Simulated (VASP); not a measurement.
## PtSe2: single point with PBE

Crystal: PtSe2.

```
Pt Se
1.0
     3.71731    0.00000    0.00000
    -1.85865    3.21928    0.00000
     0.00000    0.00000    5.82007
Pt Se
1 2
Direct
  0.00000 0.00000 0.00000
  0.66667 0.33333 0.77461
  0.33333 0.66667 0.22539
```

```
Program                : VASP 6.6.1
Task                   : single point
Functional             : PBE
Potentials or basis    : VASP PAW PBE potentials, release 64 (Pt, Se)
Cutoff                 : 500 eV
k mesh                 : 6 × 6 × 4
Occupations            : gaussian, width 0.1 eV
Spin                   : no spin polarisation
Dipole correction      : no
Further INCAR settings : ALGO = Normal; EDIFF = 1e-06; NBANDS = 18
```

* Pressure: 2.3 GPa
* Largest force: 0.136 eV/Å
* Band gap on the k mesh: 0.74 eV (least direct gap 1.19 eV)

Forces on the atoms (eV/Å):
```
Pt   0.000  0.000  0.000
Se   0.000  0.000 -0.136
Se   0.000  0.000  0.136
```

Stress tensor (GPa, compression positive):
```
2.86 0.00 0.00
0.00 2.86 0.00
0.00 0.00 1.32
```

Levels at points of the mesh, in eV from the valence-band top:
```tsv
k point	band 9	band 10	band 11	band 12	band 13	band 14
(0.00, 0.00, 0.00)	-0.53	-0.53	0.00	2.27	2.27	4.24
(0.50, 0.00, 0.00)	-2.60	-2.51	-2.47	1.45	2.38	4.70
(0.00, 0.00, 0.50)	-1.49	-0.66	-0.66	2.53	2.53	5.09
(0.50, 0.00, 0.50)	-2.59	-2.31	-1.44	1.89	1.96	4.25
```

Run time: 21 s on 1 thread of Intel Xeon 8481C (shared host), peak memory 0.19 GiB.

Caveat: spin-orbit coupling is left out, which moves the levels of the heavy elements; this functional lacks dispersion, which binds layers or chains, so the pressure and a relaxed spacing across them are unreliable. A k mesh can miss the band edges.
